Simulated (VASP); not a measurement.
# HfGa2As2 (P6/mmm) in VASP: further runs

Runs on HfGa2As2. Level: PBE. Tasks: single point, relaxation of cell and atoms.

Everything below comes from runs of VASP 6.6.1. Logs are shortened: lines on timing, memory, paths and dates and some standing lists are left out, and cuts for length are marked.

## (1) The cell of the first run

It takes space group P6/mmm (No. 191, hexagonal). Conventional cell: a = 4.096 Å, b = 4.096 Å, c = 7.497 Å, α = 90.00°, β = 90.00°, γ = 120.00°. Hf (site symmetry 6/mmm) has 2 Ga at 2.67 Å within 3.5 Å. Ga (site symmetry 6mm) has 1 Ga at 2.15 Å and 6 As at 2.60 Å and 1 Hf at 2.67 Å within 2.8 Å. As (site symmetry -6m2) has 3 As at 2.36 Å and 6 Ga at 2.60 Å within 3.1 Å.

The cell was generated, and may not be a known phase.

## (2) Single point, PBE

Contents of INCAR:

```
ALGO     = Normal         # electronic algorithm
EDIFF    = 1E-7           # SCF threshold, eV
ENCUT    = 520            # plane-wave cutoff, eV
GGA      = PE             # functional
ISIF     = 2              # what is computed and relaxed
ISMEAR   = 0              # smearing method
LASPH    = True           # aspherical terms in the spheres
LCHARG   = True           # write CHGCAR
LELF     = True           # ELF
LREAL    = False          # projectors in reciprocal space
LVHAR    = True         
LWAVE    = False          # write WAVECAR
NBANDS   = 31             # bands
NELM     = 80             # most SCF steps
PREC     = Accurate       # precision mode
SIGMA    = 0.1            # smearing width, eV
```

Contents of KPOINTS:

```
k-points
0
Gamma
  6 6 2
```

Contents of POSCAR:

```
HfGa2As2
1.0
    4.0962024200      0.0000000000      0.0000000000
   -2.0481012100      3.5474153600      0.0000000000
    0.0000000000      0.0000000000      7.4969403700
Hf Ga As
1 2 2
Direct
    0.0000000000      0.0000000000      0.5000000000
    0.0000000000      0.0000000000      0.8564207700
    0.0000000000      0.0000000000      0.1435792300
    0.3333333300      0.6666666700      0.0000000000
    0.6666666700      0.3333333300      0.0000000000
```

Potentials or basis: VASP PAW PBE potentials, release 64 (Hf_pv, Ga_d, As).

Started as:

```bash
$ cat potpaw_PBE.64/Hf_pv/POTCAR potpaw_PBE.64/Ga_d/POTCAR potpaw_PBE.64/As/POTCAR > POTCAR
$ mpirun -np 1 vasp_std > vasp.out
```

OUTCAR:

```text
EDIFF = 1E-7
   ENCUT = 520
   GGA = PE
   ISIF = 2
   ISMEAR = 0
   LASPH = True
   LREAL = False
   NELM = 80
   PREC = Accurate

 ion  position               nearest neighbor table
   1  0.000  0.000  0.500-   2 2.67   3 2.67
   2  0.000  0.000  0.856-   3 2.15   4 2.60   5 2.60   5 2.60   4 2.60   5 2.60   4 2.60   1 2.67

   3  0.000  0.000  0.144-   2 2.15   4 2.60   5 2.60   5 2.60   4 2.60   5 2.60   4 2.60   1 2.67

   4  0.333  0.667  0.000-   5 2.36   5 2.36   5 2.36   2 2.60   3 2.60   3 2.60   2 2.60   3 2.60
                             2 2.60
   5  0.667  0.333  0.000-   4 2.36   4 2.36   4 2.36   2 2.60   3 2.60   2 2.60   3 2.60   2 2.60
                             3 2.60

  LATTYP: Found a hexagonal cell.
 ALAT       =     4.0962024200
 C/A-ratio  =     1.8302172601

  Lattice vectors:

 A1 = (   4.0962024200,   0.0000000000,   0.0000000000)
 A2 = (  -2.0481012100,   3.5474153600,   0.0000000000)
 A3 = (   0.0000000000,   0.0000000000,   7.4969403700)

Analysis of symmetry for initial positions (statically):
=====================================================================
 Subroutine PRICEL returns:
 Original cell was already a primitive cell.

 Routine SETGRP: Setting up the symmetry group for a
 hexagonal supercell.

 Subroutine GETGRP returns: Found 24 space group operations
 (whereof 24 operations were pure point group operations)
 out of a pool of 24 trial point group operations.

The static configuration has the point symmetry D_6h.

Analysis of symmetry for dynamics (positions and initial velocities):
=====================================================================
 Subroutine PRICEL returns:
 Original cell was already a primitive cell.

 Routine SETGRP: Setting up the symmetry group for a
 hexagonal supercell.

 Subroutine GETGRP returns: Found 24 space group operations
 (whereof 24 operations were pure point group operations)
 out of a pool of 24 trial point group operations.

The dynamic configuration has the point symmetry D_6h.

 Subroutine INISYM returns: Found 24 space group operations
 (whereof 24 operations are pure point group operations),
 and found     1 'primitive' translations

----------------------------------------------------------------------------------------

                                     Primitive cell

  volume of cell :     108.9375

  direct lattice vectors                    reciprocal lattice vectors
     4.096202420  0.000000000  0.000000000     0.244128560  0.140947690  0.000000000
    -2.048101210  3.547415360  0.000000000     0.000000000  0.281895380  0.000000000
     0.000000000  0.000000000  7.496940370     0.000000000  0.000000000  0.133387749

  length of vectors
     4.096202420  4.096202425  7.496940370     0.281895380  0.281895380  0.133387749

  position of ions in fractional coordinates (direct lattice)
     0.000000000  0.000000000  0.500000000
     0.000000000  0.000000000  0.856420770
     0.000000000  0.000000000  0.143579230
     0.333333330  0.666666670  0.000000000
     0.666666670  0.333333330  0.000000000

  ion indices of the primitive-cell ions
   primitive index   ion index
                 1           1
                 2           2
                 3           3
                 4           4
                 5           5

----------------------------------------------------------------------------------------

 KPOINTS: k-points

Automatic generation of k-mesh.
 Grid dimensions read from file:
 generate k-points for:    6    6    2

 Generating k-lattice:

  Cartesian coordinates                     Fractional coordinates (reciprocal lattice)
     0.040688093  0.023491282  0.000000000     0.166666667  0.000000000  0.000000000
     0.000000000  0.046982563  0.000000000     0.000000000  0.166666667  0.000000000
     0.000000000  0.000000000  0.066693874     0.000000000  0.000000000  0.500000000

  Length of vectors
     0.046982563  0.046982563  0.066693874

  Shift w.r.t. Gamma in fractional coordinates (k-lattice)
     0.000000000  0.000000000  0.000000000

 Subroutine IBZKPT returns following result:
 ===========================================

 Found     14 irreducible k-points:

 Following reciprocal coordinates:
            Coordinates               Weight
  0.000000  0.000000  0.000000      1.000000
  0.166667  0.000000  0.000000      6.000000
  0.333333  0.000000  0.000000      6.000000
  0.500000  0.000000  0.000000      3.000000
  0.166667  0.166667  0.000000      6.000000
  0.333333  0.166667  0.000000     12.000000
  0.333333  0.333333  0.000000      2.000000
  0.000000  0.000000  0.500000      1.000000
  0.166667  0.000000  0.500000      6.000000
  0.333333  0.000000  0.500000      6.000000
  0.500000  0.000000  0.500000      3.000000
  0.166667  0.166667  0.500000      6.000000
  0.333333  0.166667  0.500000     12.000000
  0.333333  0.333333  0.500000      2.000000
   k-points           NKPTS =     14   k-points in BZ     NKDIM =     14   number of bands    NBANDS=     31
   number of dos      NEDOS =    301   number of ions     NIONS =      5
   total plane-waves  NPLWV =  50400
   dimension x,y,z NGX =    30 NGY =   30 NGZ =   56
   dimension x,y,z NGXF=    60 NGYF=   60 NGZF=  112
   ions per type =               1   2   2
   NGX,Y,Z   is equivalent  to a cutoff of  12.18, 12.18, 12.42 a.u.
   NGXF,Y,Z  is equivalent  to a cutoff of  24.35, 24.35, 24.84 a.u.
 SYSTEM =  unknown system
   PREC   = accura    normal or accurate (medium, high low for compatibility)
   ISTART =      0    job   : 0-new  1-cont  2-samecut
   ICHARG =      2    charge: 1-file 2-atom 10-const
   ISPIN  =      1    spin polarized calculation?
   LNONCOLLINEAR =      F non collinear calculations
   LSORBIT =      F    spin-orbit coupling
   LASPH  =      T    aspherical Exc in radial PAW
   ENCUT  =  520.0 eV  38.22 Ry    6.18 a.u.   7.62  7.62 13.94*2*pi/ulx,y,z
   NELM   =     80;   NELMIN=  2; NELMDL= -5     # of ELM steps
   EDIFF  = 0.1E-06   stopping-criterion for ELM
   LREAL  =      F    real-space projection
   EDIFFG = 0.1E-05   stopping-criterion for IOM
   NSW    =      0    number of steps for IOM
   IBRION =     -1    ionic relax: 0-MD 1-quasi-New 2-CG
   NFREE  =      0    steps in history (QN), initial steepest desc. (CG)
   ISIF   =      2    stress and relaxation
   ISYM   =      2    0-nonsym 1-usesym 2-fastsym
   POTIM  = 0.5000    time-step for ionic-motion
   TEBEG  =    0.0;   TEEND  =   0.0 temperature during run
   PSTRESS=    0.0 pullay stress
   NELECT =      46.0000    total number of electrons
   NUPDOWN=      -1.0000    fix difference up-down
   EMIN   =  10.00;   EMAX   =-10.00  energy-range for DOS
   EFERMI =   0.00;   METHOD = LEGACY
   ISMEAR =     0;   SIGMA  =   0.10  broadening in eV -4-tet -1-fermi 0-gaus
   EFERMI_NEDOS =   21; number of points for ismear=-14 and -15
   IALGO  =     38    algorithm
   IMIX   =      4    mixing-type and parameters
     AMIX     =   0.40;   BMIX     =  1.00
     AMIX_MAG =   1.60;   BMIX_MAG =  1.00
  volume/ion in A,a.u.               =      21.79       147.03
  Fermi-wavevector in a.u.,A,eV,Ry     =   1.228198  2.320957 20.523974  1.508470
  Thomas-Fermi vector in A             =   2.363132
   LORBIT       =      0    0 simple, 1 ext, 2 COOP (PROOUT), +10 PAW based schemes
   GGA     = PE    functional components
   LHFCALC =     F    Hartree Fock is set to
   AEXX    =    0.0000 exact exchange contribution
   IVDW    =     0    specifies the selected vdW correction
   LEPSILON=     F    determine dielectric tensor
   LRPA    =     F    only Hartree local field effects (RPA)
 non-spin polarized calculation
 Gauss-broadening in eV      SIGMA  =   0.10
  energy-cutoff  :      520.00
  volume of cell :      108.94
 maximum number of plane-waves:      2961
   NGX = 15   NGY = 15   NGZ = 27

 number of electron      46.0000028 magnetization

 Free energy of the ion-electron system (eV)
  ---------------------------------------------------
  ext. energy  EPLUGINS =         0.00000000
  ---------------------------------------------------
  free energy    TOTEN  =       -16.91355890 eV

  energy without entropy =      -16.89120281  energy(sigma->0) =      -16.90238086

 E-fermi :   5.0438     XC(G=0): -10.1045

 val. band max:        5.0014747154   @ k =   0.5000   0.0000   0.0000
 cond. band min:       5.1031785023   @ k =   0.5000   0.0000   0.0000
 fundamental gap:      0.1017037869
 Fermi energy:         5.0438144198

 k-point     1 :       0.0000    0.0000    0.0000
  band No.  band energies     occupation
      1     -27.1949      2.00000
      2     -27.1949      2.00000
      3     -27.0212      2.00000
      4     -12.1331      2.00000
      5     -10.9033      2.00000
      6     -10.5981      2.00000
[... 23 lines left out ...]
     30       9.6896      0.00000
     31       9.6896      0.00000

 k-point     2 :       0.1667    0.0000    0.0000
  band No.  band energies     occupation
      1     -27.2025      2.00000
      2     -27.1969      2.00000
      3     -27.0204      2.00000
      4     -11.8737      2.00000
      5     -10.9041      2.00000
      6     -10.6098      2.00000
[... 23 lines left out ...]
     30       9.0302      0.00000
     31       9.3820      0.00000

 k-point     3 :       0.3333    0.0000    0.0000
  band No.  band energies     occupation
      1     -27.2176      2.00000
      2     -27.2008      2.00000
      3     -27.0186      2.00000
      4     -11.3208      2.00000
      5     -10.9089      2.00000
      6     -10.6296      2.00000
[... 23 lines left out ...]
     30       8.4335      0.00000
     31       9.7928      0.00000

 k-point     4 :       0.5000    0.0000    0.0000
  band No.  band energies     occupation
      1     -27.2251      2.00000
      2     -27.2028      2.00000
      3     -27.0178      2.00000
      4     -11.0907      2.00000
      5     -10.9178      2.00000
      6     -10.6382      2.00000
[... 295 lines left out ...]
     30       8.2528      0.00000
     31       8.8923      0.00000

 k-point    13 :       0.3333    0.1667    0.5000
  band No.  band energies     occupation
      1     -27.2213      2.00000
      2     -27.2066      2.00000
      3     -27.0179      2.00000
      4     -11.0852      2.00000
      5     -10.8895      2.00000
      6     -10.7356      2.00000
[... 23 lines left out ...]
     30       8.6292      0.00000
     31       9.2346      0.00000

 k-point    14 :       0.3333    0.3333    0.5000
  band No.  band energies     occupation
      1     -27.2163      2.00000
      2     -27.2163      2.00000
      3     -27.0174      2.00000
      4     -10.8993      2.00000
      5     -10.8993      2.00000
      6     -10.8905      2.00000
[... 23 lines left out ...]
     30       9.0321      0.00000
     31       9.0321      0.00000

------------------------ aborting loop because EDIFF is reached ----------------------------------------

  FORCE on cell =-STRESS in cart. coord.  units (eV):
  Direction    XX          YY          ZZ          XY          YZ          ZX
  --------------------------------------------------------------------------------------
  -------------------------------------------------------------------------------------
  Total       19.0140663     19.0140664     17.7847154     -0.0000000      0.0000000      0.0000000
  in kB      279.6456568    279.6456576    261.5652187     -0.0000000      0.0000000      0.0000000
  external PRESSURE =     273.6188444 kB  Pullay stress =       0.0000000 kB

 VOLUME and BASIS-vectors are now :
 -----------------------------------------------------------------------------
  energy-cutoff  :      520.00
  volume of cell :      108.94
      direct lattice vectors                 reciprocal lattice vectors
     4.096202420  0.000000000  0.000000000     0.244128560  0.140947690  0.000000000
    -2.048101210  3.547415360  0.000000000     0.000000000  0.281895380  0.000000000
     0.000000000  0.000000000  7.496940370     0.000000000  0.000000000  0.133387749

 POSITION                                       TOTAL-FORCE (eV/Angst)
 -----------------------------------------------------------------------------------
      0.00000      0.00000      3.74847        -0.000000     -0.000000      0.000000
      0.00000      0.00000      6.42054        -0.000000     -0.000000     -6.371478
      0.00000      0.00000      1.07640        -0.000000      0.000000      6.371478
     -0.00000      2.36494      0.00000         0.000000     -0.000000      0.000000
      2.04810      1.18247      0.00000         0.000000     -0.000000      0.000000
 -----------------------------------------------------------------------------------
    total drift:                               -0.000000     -0.000000     -0.000000

  FREE ENERGIE OF THE ION-ELECTRON SYSTEM (eV)
  ---------------------------------------------------
  free  energy   TOTEN  =       -16.9135588977 eV

  energy  without entropy=      -16.8912028131  energy(sigma->0) =      -16.90238086
```

It took 34 s on 1 thread of Oxide Virtual Turin-like, shared host; peak memory 0.19 GiB.

What came out:

```yaml
Free_energy: -16.9136 eV
Pressure: 27.4 GPa
Largest_force: 6.371 eV/Å
Band_gap_on_the_k_mesh: zero (bands 23 and 24 overlap by 1.22 eV)
```

Forces on the atoms (eV/Å):
```
Hf   0.000  0.000  0.000
Ga   0.000  0.000 -6.371
Ga   0.000  0.000  6.371
As   0.000  0.000  0.000
As   0.000  0.000  0.000
```

Levels at points of the mesh, in eV from the Fermi level:
```
           k point  band 20  band 21  band 22  band 23  band 24  band 25  band 26  band 27
(0.00, 0.00, 0.00)    -3.46    -3.46    -3.21    -1.27     0.56     0.78     0.78     0.98
(0.50, 0.00, 0.00)    -3.16    -0.66    -0.04     0.06     0.27     0.47     2.29     2.55
(0.00, 0.00, 0.50)    -3.51    -3.50    -3.07    -1.77    -0.93     0.76     0.76     1.53
(0.50, 0.00, 0.50)    -0.94    -0.84    -0.71    -0.55     0.98     1.01     1.51     2.29
```

Caveat: the k points lie up to 0.42 Å⁻¹ apart, too coarse for converged energies and pressures of a metal; spin-orbit coupling is left out, which moves the levels of the heavy elements; forces of over 1 eV/Å act on the atoms, so gaps and moduli don't describe the material at rest.

(Continued in part 2 of 2.)

The gap in the log of VASP goes by the Fermi energy; the results here count the filled bands.